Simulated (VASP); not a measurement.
# O (P6_3/mmc) in VASP: single point with LDA

Aim: the single point of O with LDA.

Everything below comes from runs of VASP 6.6.1. Logs are shortened: lines on timing, memory, paths and dates and some standing lists are left out, and cuts for length are marked.

**1. The cell of the first run**

The structure is hexagonal, space group P6_3/mmc (No. 194). The conventional cell has a = 2.237 Å, b = 2.237 Å, c = 6.499 Å, α = 90.00°, β = 90.00°, γ = 120.00°. O (site symmetry 3m) has 1 O at 1.18 Å within 1.6 Å.

**2. Single point, LDA**

Contents of INCAR:

```
PREC     = Accurate       # precision mode
ENCUT    = 600            # plane-wave cutoff, eV
EDIFF    = 1E-6           # SCF threshold, eV
ISMEAR   = 1              # smearing method
SIGMA    = 0.01           # smearing width, eV
LREAL    = False          # projectors in reciprocal space
LASPH    = True           # aspherical terms in the spheres
NELM     = 120            # most SCF steps
ALGO     = Normal         # electronic algorithm
ISIF     = 2              # what is computed and relaxed
LWAVE    = False          # write WAVECAR
LCHARG   = False          # write CHGCAR
NBANDS   = 20             # bands
GGA_COMPAT= False
```

Contents of KPOINTS:

```
regular mesh
0
Gamma
  10 10 4
```

Contents of POSCAR:

```
O
1.0
    2.2369318870      0.0000000000      0.0000000000
   -1.1184659435      1.9372398407      0.0000000000
    0.0000000000      0.0000000000      6.4986812335
O
4
Direct
    0.3333333333      0.6666666667      0.1589002951
    0.6666666667      0.3333333333      0.6589002951
    0.3333333333      0.6666666667      0.3410997049
    0.6666666667      0.3333333333      0.8410997049
```

Potentials or basis: VASP PAW LDA potentials, release 64 (O).

On the command line:

```console
$ cat potpaw_LDA.64/O/POTCAR > POTCAR
$ mpirun -np 1 vasp_std > vasp.out
```

OUTCAR:

```text
PREC = Accurate
   ENCUT = 600
   EDIFF = 1E-6
   ISMEAR = 1
   LREAL = False
   LASPH = True
   NELM = 120
   ISIF = 2

 ion  position               nearest neighbor table
   1  0.333  0.667  0.159-   3 1.18
   2  0.667  0.333  0.659-   4 1.18
   3  0.333  0.667  0.341-   1 1.18
   4  0.667  0.333  0.841-   2 1.18

  LATTYP: Found a hexagonal cell.
 ALAT       =     2.2369318870
 C/A-ratio  =     2.9051761796

  Lattice vectors:

 A1 = (   2.2369318870,   0.0000000000,   0.0000000000)
 A2 = (  -1.1184659435,   1.9372398407,   0.0000000000)
 A3 = (   0.0000000000,   0.0000000000,   6.4986812335)

Analysis of symmetry for initial positions (statically):
=====================================================================
 Subroutine PRICEL returns:
 Original cell was already a primitive cell.

 Routine SETGRP: Setting up the symmetry group for a
 hexagonal supercell.

 Subroutine GETGRP returns: Found 24 space group operations
 (whereof 12 operations were pure point group operations)
 out of a pool of 24 trial point group operations.

The static configuration has the point symmetry D_3d.
 The point group associated with its full space group is D_6h.

Analysis of symmetry for dynamics (positions and initial velocities):
=====================================================================
 Subroutine PRICEL returns:
 Original cell was already a primitive cell.

 Routine SETGRP: Setting up the symmetry group for a
 hexagonal supercell.

 Subroutine GETGRP returns: Found 24 space group operations
 (whereof 12 operations were pure point group operations)
 out of a pool of 24 trial point group operations.

The dynamic configuration has the point symmetry D_3d.
 The point group associated with its full space group is D_6h.

 Subroutine INISYM returns: Found 24 space group operations
 (whereof 12 operations are pure point group operations),
 and found     1 'primitive' translations

----------------------------------------------------------------------------------------

                                     Primitive cell

  volume of cell :      28.1619

  direct lattice vectors                    reciprocal lattice vectors
[... 81 lines left out ...]
 SYSTEM =  unknown system
   PREC   = accura    normal or accurate (medium, high low for compatibility)
   ISTART =      0    job   : 0-new  1-cont  2-samecut
   ICHARG =      2    charge: 1-file 2-atom 10-const
   ISPIN  =      1    spin polarized calculation?
   LNONCOLLINEAR =      F non collinear calculations
   LSORBIT =      F    spin-orbit coupling
   LASPH  =      T    aspherical Exc in radial PAW
   ENCUT  =  600.0 eV  44.10 Ry    6.64 a.u.   4.47  4.47 12.98*2*pi/ulx,y,z
   NELM   =    120;   NELMIN=  2; NELMDL= -5     # of ELM steps
   EDIFF  = 0.1E-05   stopping-criterion for ELM
   LREAL  =      F    real-space projection
   EDIFFG = 0.1E-04   stopping-criterion for IOM
   NSW    =      0    number of steps for IOM
   IBRION =     -1    ionic relax: 0-MD 1-quasi-New 2-CG
   NFREE  =      0    steps in history (QN), initial steepest desc. (CG)
   ISIF   =      2    stress and relaxation
   ISYM   =      2    0-nonsym 1-usesym 2-fastsym
   POTIM  = 0.5000    time-step for ionic-motion
   TEBEG  =    0.0;   TEEND  =   0.0 temperature during run
   PSTRESS=    0.0 pullay stress
   NELECT =      24.0000    total number of electrons
   NUPDOWN=      -1.0000    fix difference up-down
   EMIN   =  10.00;   EMAX   =-10.00  energy-range for DOS
   EFERMI =   0.00;   METHOD = LEGACY
   ISMEAR =     1;   SIGMA  =   0.01  broadening in eV -4-tet -1-fermi 0-gaus
   EFERMI_NEDOS =   21; number of points for ismear=-14 and -15
   IALGO  =     38    algorithm
   IMIX   =      4    mixing-type and parameters
     AMIX     =   0.40;   BMIX     =  1.00
     AMIX_MAG =   1.60;   BMIX_MAG =  1.00
  volume/ion in A,a.u.               =       7.04        47.51
  Fermi-wavevector in a.u.,A,eV,Ry     =   1.552118  2.933078 32.777398  2.409071
  Thomas-Fermi vector in A             =   2.656540
   LORBIT       =      0    0 simple, 1 ext, 2 COOP (PROOUT), +10 PAW based schemes
   GGA     = CA    functional components
   LHFCALC =     F    Hartree Fock is set to
   AEXX    =    0.0000 exact exchange contribution
   IVDW    =     0    specifies the selected vdW correction
   LEPSILON=     F    determine dielectric tensor
   LRPA    =     F    only Hartree local field effects (RPA)
 non-spin polarized calculation
 Methfessel and Paxton  Order N= 1 SIGMA  =   0.01
  energy-cutoff  :      600.00
  volume of cell :       28.16
 maximum number of plane-waves:       962
 NGX is ok and might be reduce to    18

 number of electron      24.0000007 magnetization

 Free energy of the ion-electron system (eV)
  ---------------------------------------------------
  ext. energy  EPLUGINS =         0.00000000
  ---------------------------------------------------
  free energy    TOTEN  =       -21.40871082 eV

  energy without entropy =      -21.40867348  energy(sigma->0) =      -21.40869837

 E-fermi :   4.8968     XC(G=0): -12.8953

 val. band max:        4.7869815760   @ k =   0.3000   0.2000   0.5000
 cond. band min:       4.8987716087   @ k =   0.4000   0.2000   0.0000
 fundamental gap:      0.1117900327
 Fermi energy:         4.8967575939

 k-point     1 :       0.0000    0.0000    0.0000
  band No.  band energies     occupation
      1     -24.9073      2.00000
      2     -24.6832      2.00000
      3     -12.7621      2.00000
      4     -10.1345      2.00000
      5      -6.6212      2.00000
      6      -2.4802      2.00000
[... 541 lines left out ...]
     19      22.1337      0.00000
     20      23.7231      0.00000

 [... further k-points ...]
[... 5 lines left out ...]
  --------------------------------------------------------------------------------------
  -------------------------------------------------------------------------------------
  Total        5.2405007      5.2405007      9.9530556     -0.0000000      0.0000000      0.0000000
  in kB      298.1411865    298.1411865    566.2466225     -0.0000000      0.0000000      0.0000000
  external PRESSURE =     387.5096651 kB  Pullay stress =       0.0000000 kB

 VOLUME and BASIS-vectors are now :
 -----------------------------------------------------------------------------
  energy-cutoff  :      600.00
  volume of cell :       28.16
      direct lattice vectors                 reciprocal lattice vectors
     2.236931887  0.000000000  0.000000000     0.447040880  0.258099173  0.000000000
    -1.118465943  1.937239841  0.000000000     0.000000000  0.516198345  0.000000000
     0.000000000  0.000000000  6.498681234     0.000000000  0.000000000  0.153877374

 POSITION                                       TOTAL-FORCE (eV/Angst)
 -----------------------------------------------------------------------------------
     -0.00000      1.29149      1.03264        -0.000000     -0.000000     -2.081624
      1.11847      0.64575      4.28198         0.000000     -0.000000     -2.081624
     -0.00000      1.29149      2.21670        -0.000000      0.000000      2.081624
      1.11847      0.64575      5.46604         0.000000      0.000000      2.081624
 -----------------------------------------------------------------------------------
    total drift:                               -0.000000      0.000000      0.000000

  FREE ENERGIE OF THE ION-ELECTRON SYSTEM (eV)
  ---------------------------------------------------
  free  energy   TOTEN  =       -21.4087108172 eV

  energy  without entropy=      -21.4086734813  energy(sigma->0) =      -21.40869837
```

stdout:

```text
POSCAR found type information on POSCAR O
 POSCAR found :  1 types and       4 ions
 scaLAPACK will be used
 LDA part: xc-table for (Slater(with rela. corr.)+CA(PZ))
 , standard interpolation
 POSCAR, INCAR and KPOINTS ok, starting setup
 FFT: planning ... GRIDC
 FFT: planning ... GRID_SOFT
 FFT: planning ... GRID
 WAVECAR not read
 entering main loop
```

It took 39 s on 1 thread of Intel Xeon 8481C, shared host; peak memory 0.14 GiB.

Results:

| Quantity | Value |
| --- | --- |
| Free energy | -21.4087 eV |
| Pressure | 38.8 GPa |
| Largest force | 2.082 eV/Å |
| Band gap on the k mesh | zero (bands 12 and 13 overlap by 3.72 eV) |

Forces on the atoms (eV/Å):
```
O    0.000  0.000 -2.082
O    0.000  0.000 -2.082
O    0.000  0.000  2.082
O    0.000  0.000  2.082
```

Caveat: the standard files for N, O and F lose accuracy on very short bonds; spin is off for a triplet molecule; the stress differs along the axes, from 30 to 57 GPa; forces of over 1 eV/Å act on the atoms, so gaps and moduli don't describe the material at rest.

The gap in the log of VASP goes by the Fermi energy; the results here count the filled bands.